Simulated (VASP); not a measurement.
# Li2SiN3 (Cc) in VASP: further runs

Li2SiN3 is run at these levels: PBE; tasks: single point.

All numbers are computed with VASP 6.6.1; they aren't measurements. Logs are shortened: lines on timing, memory, paths and dates and some standing lists are left out, and cuts for length are marked.

### 1 The cell of the first run

Symmetry: Cc, No. 9, monoclinic system. Conventional cell: a = 5.706 Å, b = 8.862 Å, c = 5.518 Å, α = 90.00°, β = 116.30°, γ = 90.00°. Within 3.0 Å of Li (site symmetry 1) lie 6 N at 2.16 to 2.99 Å and 3 Si at 2.55 to 2.95 Å and 1 Li at 2.97 Å. Li (site symmetry 1) has 11 N at 2.04 to 3.58 Å and 7 Li at 2.79 to 3.53 Å and 5 Si at 2.84 to 3.38 Å within 3.6 Å. Within 2.2 Å of Si (site symmetry 1) lie 4 N at 1.68 to 1.81 Å. N (site symmetry 1) has 1 N at 1.40 Å and 1 Si at 1.81 Å within 1.9 Å. N (site symmetry 1) has 2 Si at 1.68 to 1.69 Å and 3 Li at 2.04 to 2.22 Å within 2.3 Å. Within 1.9 Å of N (site symmetry 1) lie 1 N at 1.40 Å and 1 Si at 1.80 Å.

### 2 Single point, PBE, collinear spin, ferromagnetic start

INCAR reads:

```
SYSTEM = Li2SiN3
PREC     = Accurate       ! precision mode
ENCUT    = 520            ! plane-wave cutoff, eV
EDIFF    = 1E-6           ! SCF threshold, eV
ISMEAR   = 0              ! smearing method
SIGMA    = 0.1            ! smearing width, eV
LREAL    = .FALSE.        ! projectors in reciprocal space
LASPH    = .TRUE.         ! aspherical terms in the spheres
NELM     = 150            ! most SCF steps
ALGO     = Normal         ! electronic algorithm
ISIF     = 2              ! what is computed and relaxed
LWAVE    = .FALSE.        ! write WAVECAR
LCHARG   = .FALSE.        ! write CHGCAR
ISPIN    = 2              ! spin polarisation
MAGMOM   = 0 0 0 0 0 0 1 1 1 1 1 1 ! initial moments
LORBIT   = 11             ! projections on sites
GGA      = PE             ! functional
NBANDS   = 41             ! bands
```

KPOINTS reads:

```
regular mesh
0
G
  4 4 4
  0 0 0
```

POSCAR reads:

```
Li2SiN3
1.0
    2.8530818972     -4.4307932764      0.0000000000
    2.8530818972      4.4307932764      0.0000000000
   -2.4449843129      0.0000000000      4.9465735496
Li Si N
4 2 6
Direct
    0.8277394294      0.2076935077      0.5161722430
    0.2076935077      0.8277394294      0.0161722430
    0.4932153492      0.4482205462      0.9356104609
    0.4482205462      0.4932153492      0.4356104609
    0.8902669978      0.0840651405      0.9900740624
    0.0840651405      0.8902669978      0.4900740624
    0.4441817586      0.9053637360      0.5939859782
    0.9053637360      0.4441817586      0.0939859782
    0.0799154453      0.0674883350      0.7862628133
    0.0674883350      0.0799154453      0.2862628133
    0.4969226061      0.8049271480      0.8028944423
    0.8049271480      0.4969226061      0.3028944423
```

Potentials or basis: VASP PAW PBE potentials, release 64 (Li_sv, Si, N).

On the command line:

```
cat potpaw_PBE.64/Li_sv/POTCAR potpaw_PBE.64/Si/POTCAR potpaw_PBE.64/N/POTCAR > POTCAR
mpirun -np 1 vasp_std > vasp.out
```

OUTCAR:

```text
SYSTEM = Li2SiN3
   PREC = Accurate
   ENCUT = 520
   EDIFF = 1E-6
   ISMEAR = 0
   LREAL = .FALSE.
   LASPH = .TRUE.
   NELM = 150
   ISIF = 2
   ISPIN = 2
   LORBIT = 11
   GGA = PE

 ion  position               nearest neighbor table
   1  0.828  0.208  0.516-  12 2.16  10 2.17   6 2.55   5 2.82
   2  0.208  0.828  0.016-  11 2.16   9 2.17   5 2.55   6 2.82
   3  0.493  0.448  0.936-   9 2.04   8 2.15  12 2.16  11 2.17   6 2.84
   4  0.448  0.493  0.436-  10 2.04   7 2.15  11 2.16  12 2.17   5 2.84
   5  0.890  0.084  0.990-   9 1.68  10 1.69  11 1.80   8 1.81   7 2.43   2 2.55   1 2.82   4 2.84

   6  0.084  0.890  0.490-  10 1.68   9 1.69  12 1.80   7 1.81   8 2.43   1 2.55   2 2.82   3 2.84

   7  0.444  0.905  0.594-  11 1.40   6 1.81   4 2.15   5 2.43
   8  0.905  0.444  0.094-  12 1.40   5 1.81   3 2.15   6 2.43
   9  0.080  0.067  0.786-   5 1.68   6 1.69   3 2.04   2 2.17
  10  0.067  0.080  0.286-   6 1.68   5 1.69   4 2.04   1 2.17
  11  0.497  0.805  0.803-   7 1.40   5 1.80   2 2.16   4 2.16   3 2.17
  12  0.805  0.497  0.303-   8 1.40   6 1.80   1 2.16   3 2.16   4 2.17

  LATTYP: Found a base centered monoclinic cell.
 ALAT       =     5.7061637944
 B/A-ratio  =     1.5529849601
 C/A-ratio  =     0.9669961077
 COS(beta)  =    -0.4431054760

  Lattice vectors:

 A1 = (   2.8530818972,  -4.4307932764,   0.0000000000)
 A2 = (   2.8530818972,   4.4307932764,   0.0000000000)
 A3 = (  -2.4449843129,   0.0000000000,   4.9465735496)

Analysis of symmetry for initial positions (statically):
=====================================================================
 Subroutine PRICEL returns:
 Original cell was already a primitive cell.

 Routine SETGRP: Setting up the symmetry group for a
 base centered monoclinic supercell.

 Subroutine GETGRP returns: Found  2 space group operations
 (whereof  1 operations were pure point group operations)
 out of a pool of  4 trial point group operations.

The static configuration has the point symmetry C_1 .
 The point group associated with its full space group is C_1h.

Analysis of symmetry for dynamics (positions and initial velocities):
=====================================================================
 Subroutine PRICEL returns:
 Original cell was already a primitive cell.

 Routine SETGRP: Setting up the symmetry group for a
 base centered monoclinic supercell.

 Subroutine GETGRP returns: Found  2 space group operations
 (whereof  1 operations were pure point group operations)
 out of a pool of  4 trial point group operations.

The dynamic configuration has the point symmetry C_1 .
 The point group associated with its full space group is C_1h.

Analysis of structural, dynamic, and magnetic symmetry:
=====================================================================
 Subroutine PRICEL returns:
 Original cell was already a primitive cell.

 Routine SETGRP: Setting up the symmetry group for a
 base centered monoclinic supercell.

 Subroutine GETGRP returns: Found  2 space group operations
 (whereof  1 operations were pure point group operations)
 out of a pool of  4 trial point group operations.

The overall configuration has the point symmetry C_1 .
 The point group associated with its full space group is C_1h.

 Subroutine INISYM returns: Found  2 space group operations
 (whereof  1 operations are pure point group operations),
 and found     1 'primitive' translations

----------------------------------------------------------------------------------------

                                     Primitive cell

  volume of cell :     125.0634

  direct lattice vectors                    reciprocal lattice vectors
     2.853081897 -4.430793276  0.000000000     0.175249088 -0.112846610  0.086621834
     2.853081897  4.430793276  0.000000000     0.175249088  0.112846610  0.086621834
    -2.444984313  0.000000000  4.946573550     0.000000000  0.000000000  0.202160140

  length of vectors
     5.269915120  5.269915120  5.517838179     0.225720939  0.225720939  0.202160140

  position of ions in fractional coordinates (direct lattice)
[... 94 lines left out ...]
   LSORBIT =      F    spin-orbit coupling
   LASPH  =      T    aspherical Exc in radial PAW
   ENCUT  =  520.0 eV  38.22 Ry    6.18 a.u.   9.80  9.80 10.26*2*pi/ulx,y,z
   NELM   =    150;   NELMIN=  2; NELMDL= -5     # of ELM steps
   EDIFF  = 0.1E-05   stopping-criterion for ELM
   LREAL  =      F    real-space projection
   EDIFFG = 0.1E-04   stopping-criterion for IOM
   NSW    =      0    number of steps for IOM
   IBRION =     -1    ionic relax: 0-MD 1-quasi-New 2-CG
   NFREE  =      0    steps in history (QN), initial steepest desc. (CG)
   ISIF   =      2    stress and relaxation
   ISYM   =      2    0-nonsym 1-usesym 2-fastsym
   POTIM  = 0.5000    time-step for ionic-motion
   TEBEG  =    0.0;   TEEND  =   0.0 temperature during run
   PSTRESS=    0.0 pullay stress
   NELECT =      50.0000    total number of electrons
   NUPDOWN=      -1.0000    fix difference up-down
   EMIN   =  10.00;   EMAX   =-10.00  energy-range for DOS
   EFERMI =   0.00;   METHOD = LEGACY
   ISMEAR =     0;   SIGMA  =   0.10  broadening in eV -4-tet -1-fermi 0-gaus
   EFERMI_NEDOS =   21; number of points for ismear=-14 and -15
   IALGO  =     38    algorithm
   IMIX   =      4    mixing-type and parameters
     AMIX     =   0.40;   BMIX     =  1.00
     AMIX_MAG =   1.60;   BMIX_MAG =  1.00
  volume/ion in A,a.u.               =      10.42        70.33
  Fermi-wavevector in a.u.,A,eV,Ry     =   1.206021  2.279049 19.789483  1.454486
  Thomas-Fermi vector in A             =   2.341700
   LORBIT       =     11    0 simple, 1 ext, 2 COOP (PROOUT), +10 PAW based schemes
   GGA     = PE    functional components
   LHFCALC =     F    Hartree Fock is set to
   AEXX    =    0.0000 exact exchange contribution
   IVDW    =     0    specifies the selected vdW correction
   LEPSILON=     F    determine dielectric tensor
   LRPA    =     F    only Hartree local field effects (RPA)
 spin polarized calculation
 Gauss-broadening in eV      SIGMA  =   0.10
  energy-cutoff  :      520.00
  volume of cell :      125.06
 maximum number of plane-waves:      3390
   NGX = 19   NGY = 19   NGZ = 21

 number of electron      50.0000012 magnetization       1.8740117

 Free energy of the ion-electron system (eV)
  ---------------------------------------------------
  ext. energy  EPLUGINS =         0.00000000
  ---------------------------------------------------
  free energy    TOTEN  =       -73.85489323 eV

  energy without entropy =      -73.84373989  energy(sigma->0) =      -73.84931656

 E-fermi :   4.2126     XC(G=0):  -9.7125

 val. band max:        4.2023461025   @ k =   0.5000   0.5000   0.5000
 cond. band min:       4.2395774880   @ k =   0.2500   0.0000   0.0000
 fundamental gap:      0.0372313855
 Fermi energy:         4.2125699695

 spin component 1

 k-point     1 :       0.0000    0.0000    0.0000
  band No.  band energies     occupation
      1     -41.1602      1.00000
      2     -41.1422      1.00000
      3     -40.7411      1.00000
      4     -40.7365      1.00000
      5     -15.2918      1.00000
      6     -14.5807      1.00000
[... 949 lines left out ...]
     36      12.9693      0.00000
     37      13.3765      0.00000
 Fermi energy:         4.2125699695

 spin component 2

 k-point     1 :       0.0000    0.0000    0.0000
  band No.  band energies     occupation
      1     -41.1475      1.00000
      2     -41.1301      1.00000
      3     -40.7345      1.00000
      4     -40.7300      1.00000
      5     -14.9051      1.00000
      6     -14.1732      1.00000
[... 949 lines left out ...]
     36      13.1330      0.00000
     37      13.5392      0.00000
 [bands above 37 left out]

------------------------ aborting loop because EDIFF is reached ----------------------------------------

  FORCE on cell =-STRESS in cart. coord.  units (eV):
  Direction    XX          YY          ZZ          XY          YZ          ZX
  --------------------------------------------------------------------------------------
  -------------------------------------------------------------------------------------
  Total       -0.3708194     -0.1854491      1.7992304      0.0000000      0.0000000     -0.0395719
  in kB       -4.7505391     -2.3757740     23.0498010      0.0000000      0.0000000     -0.5069522
  external PRESSURE =       5.3078293 kB  Pullay stress =       0.0000000 kB

 VOLUME and BASIS-vectors are now :
 -----------------------------------------------------------------------------
  energy-cutoff  :      520.00
  volume of cell :      125.06
      direct lattice vectors                 reciprocal lattice vectors
     2.853081897 -4.430793276  0.000000000     0.175249088 -0.112846610  0.086621834
     2.853081897  4.430793276  0.000000000     0.175249088  0.112846610  0.086621834
    -2.444984313  0.000000000  4.946573550     0.000000000  0.000000000  0.202160140

 POSITION                                       TOTAL-FORCE (eV/Angst)
 -----------------------------------------------------------------------------------
      1.69214     -2.74730      2.55328         0.008126     -0.061089      0.001018
      2.91463      2.74730      0.08000         0.008126      0.061089      0.001018
      0.39844     -0.19936      4.62807         0.008076      0.015986     -0.068657
      1.62093      0.19936      2.15478         0.008076     -0.015986     -0.068657
      0.35913     -3.57211      4.89747        -0.051736      0.186092     -0.002552
      1.58163      3.57211      2.42419        -0.051736     -0.186092     -0.002552
      2.39808      2.04340      2.93820        -0.224916      0.356888     -0.557659
      3.62057     -2.04340      0.46491        -0.224916     -0.356888     -0.557659
     -1.50185     -0.05506      3.88931         0.070000      0.163918      0.102042
     -0.27935      0.05506      1.41602         0.070000     -0.163918      0.102042
      1.75122      1.36470      3.97158         0.190450     -0.041359      0.525808
      2.97371     -1.36470      1.49829         0.190450      0.041359      0.525808
 -----------------------------------------------------------------------------------
    total drift:                                0.000780     -0.000000     -0.000227

  FREE ENERGIE OF THE ION-ELECTRON SYSTEM (eV)
  ---------------------------------------------------
  free  energy   TOTEN  =       -73.8548932322 eV

  energy  without entropy=      -73.8437398915  energy(sigma->0) =      -73.84931656

 total charge

# of ion       s       p       d       tot
------------------------------------------
    1        2.021   0.057   0.000   2.078
    2        2.021   0.057   0.000   2.078
    3        2.020   0.055   0.000   2.075
    4        2.020   0.055   0.000   2.075
    5        0.693   0.990   0.000   1.683
    6        0.693   0.990   0.000   1.683
    7        1.245   2.490   0.000   3.736
    8        1.245   2.490   0.000   3.736
    9        1.227   2.668   0.000   3.894
   10        1.227   2.668   0.000   3.894
   11        1.240   2.513   0.000   3.753
   12        1.240   2.513   0.000   3.753
--------------------------------------------------
tot         16.893  17.546   0.000  34.439

 magnetization (x)

# of ion       s       p       d       tot
------------------------------------------
    1        0.001   0.002   0.000   0.003
    2        0.001   0.002   0.000   0.003
    3        0.000   0.005   0.000   0.006
    4        0.000   0.005   0.000   0.006
    5       -0.000   0.009   0.000   0.009
    6       -0.000   0.009   0.000   0.009
    7        0.012   0.309   0.000   0.321
    8        0.012   0.309   0.000   0.321
    9        0.002   0.025   0.000   0.026
   10        0.002   0.025   0.000   0.026
   11        0.007   0.214   0.000   0.220
   12        0.007   0.214   0.000   0.220
--------------------------------------------------
tot          0.043   1.126   0.000   1.169
```

Run time: 3 min. Hardware: 1 thread of AMD EPYC 9R45 (Zen 5), shared host; peak memory 0.36 GiB.

Results:

```yaml
Free_energy: -73.8549 eV
Largest_force: 0.699 eV/Å
Net_moment: 1.87 μB per cell
Site_moments: Li +0.00, +0.01 (each value once); Si +0.01; N +0.32, +0.03, +0.22 (each value once) μB
Valence_electrons_inside_the_program's_atomic_spheres: Li 2.08; Si 1.68; N 3.74, 3.89, 3.75 (each value once)
```

Forces on the atoms (eV/Å):
```
Li   0.008 -0.061  0.001
Li   0.008  0.061  0.001
Li   0.008  0.016 -0.069
Li   0.008 -0.016 -0.069
Si  -0.052  0.186 -0.003
Si  -0.052 -0.186 -0.003
N   -0.225  0.357 -0.558
N   -0.225 -0.357 -0.558
N    0.070  0.164  0.102
N    0.070 -0.164  0.102
N    0.190 -0.041  0.526
N    0.190  0.041  0.526
```

Caveat: the cutoff is under 1.25 times the usual one of these potentials, so pressure, stress and relaxed cells hold a basis-set (Pulay) error; a moment this small can come from the mesh or the smearing.

### 3 Single point, PBE, collinear spin, ferromagnetic start

This run uses another cell than the first one, of 10.50 Å³/atom.

INCAR reads:

```
  ALGO = Normal
  EDIFF = 1E-7
  ENCUT = 520
  GGA = PE
  ISIF = 2
  ISMEAR = 0
  ISPIN = 2
  LASPH = True
  LCHARG = False
  LORBIT = 11
  LREAL = False
  LWAVE = False
  MAGMOM = 0 0 0 0 0 0 1 1 1 1 1 1
  NBANDS = 41
  NELM = 150
  PREC = Accurate
  SIGMA = 0.1
```

KPOINTS reads:

```
k-points
0
Gamma
  4 4 4
```

POSCAR reads:

```
Li2SiN3
1.0
    2.9024723061     -4.3736614563      0.0000000000
    2.9024723061      4.3736614563      0.0000000000
   -2.4114700146      0.0000000000      4.9616507757
Li Si N
4 2 6
Direct
    0.8170656718      0.2016894725      0.5146163503
    0.2016894725      0.8170656718      0.0146163503
    0.4856346198      0.4469795910      0.9324666330
    0.4469795910      0.4856346198      0.4324666330
    0.8928827386      0.0869245683      0.9915373594
    0.0869245683      0.8928827386      0.4915373594
    0.4423333727      0.8976977366      0.5945878430
    0.8976977366      0.4423333727      0.0945878430
    0.0790915700      0.0820376453      0.7822646638
    0.0820376453      0.0790915700      0.2822646638
    0.5090804706      0.8085825427      0.8095271506
    0.8085825427      0.5090804706      0.3095271506
```

Potentials or basis: VASP PAW PBE potentials, release 64 (Li_sv, Si, N).

On the command line:

```
cat potpaw_PBE.64/Li_sv/POTCAR potpaw_PBE.64/Si/POTCAR potpaw_PBE.64/N/POTCAR > POTCAR
mpirun -np 1 vasp_std > vasp.out
```

Wall time 3.5 min (1 thread of AMD EPYC 9R45 (Zen 5), shared host); peak memory 0.36 GiB.

The run converged. Its results:

- Free energy: -73.8979 eV
- Largest force: 0.584 eV/Å
- Net moment: 1.91 μB per cell
- Site moments: Li +0.00, +0.01 (each value once); Si +0.01; N +0.32, +0.03, +0.23 (each value once) μB
- Valence electrons inside the program's atomic spheres: Li 2.08; Si 1.69; N 3.74, 3.89, 3.75 (each value once)

Forces in eV/Å, atoms in the order of the input:
```
Li   0.046 -0.039 -0.030
Li   0.046  0.039 -0.030
Li   0.050 -0.027 -0.037
Li   0.050  0.027 -0.037
Si   0.045  0.082  0.074
Si   0.045 -0.082  0.074
N   -0.230  0.271 -0.463
N   -0.230 -0.271 -0.463
N    0.012  0.039  0.032
N    0.012 -0.039  0.032
N    0.077  0.088  0.424
N    0.077 -0.088  0.424
```

Levels at points of the mesh, in eV from the Fermi level:
Spin up:
```
           k point  band 22  band 23  band 24  band 25  band 26  band 27  band 28  band 29  band 30  band 31
(0.00, 0.00, 0.00)    -1.30    -1.19    -0.66    -0.46    -0.19     3.98     4.62     4.96     5.83     6.61
(0.50, 0.00, 0.00)    -1.60    -1.18    -0.77    -0.42    -0.17     4.44     4.66     5.30     5.63     5.69
(0.50, 0.50, 0.00)    -1.48    -1.17    -0.49    -0.45    -0.13     4.10     4.22     5.59     5.70     6.13
(0.00, 0.00, 0.50)    -1.97    -0.97    -0.97    -0.38    -0.38     3.57     3.57     5.97     5.97     6.39
(0.50, 0.00, 0.50)    -2.01    -0.97    -0.70    -0.55    -0.24     3.60     4.17     5.61     6.30     6.47
(0.50, 0.50, 0.50)    -2.40    -0.99    -0.99     0.00     0.00     3.97     3.97     5.78     5.78     6.52
```
Spin down:
```
           k point  band 22  band 23  band 24  band 25  band 26  band 27
(0.00, 0.00, 0.00)    -0.87    -0.71    -0.54     0.01     0.93     4.23
(0.50, 0.00, 0.00)    -1.22    -0.90    -0.60     0.43     0.86     4.80
(0.50, 0.50, 0.00)    -1.13    -1.04     0.04     0.58     0.64     4.39
(0.00, 0.00, 0.50)    -1.82    -0.50    -0.50     0.44     0.44     3.85
(0.50, 0.00, 0.50)    -1.87    -0.56    -0.40     0.41     0.84     3.87
(0.50, 0.50, 0.50)    -2.29    -0.57    -0.57     0.99     0.99     4.25
```

Caveat: the cutoff is under 1.25 times the usual one of these potentials, so pressure, stress and relaxed cells hold a basis-set (Pulay) error; a moment this small can come from the mesh or the smearing.
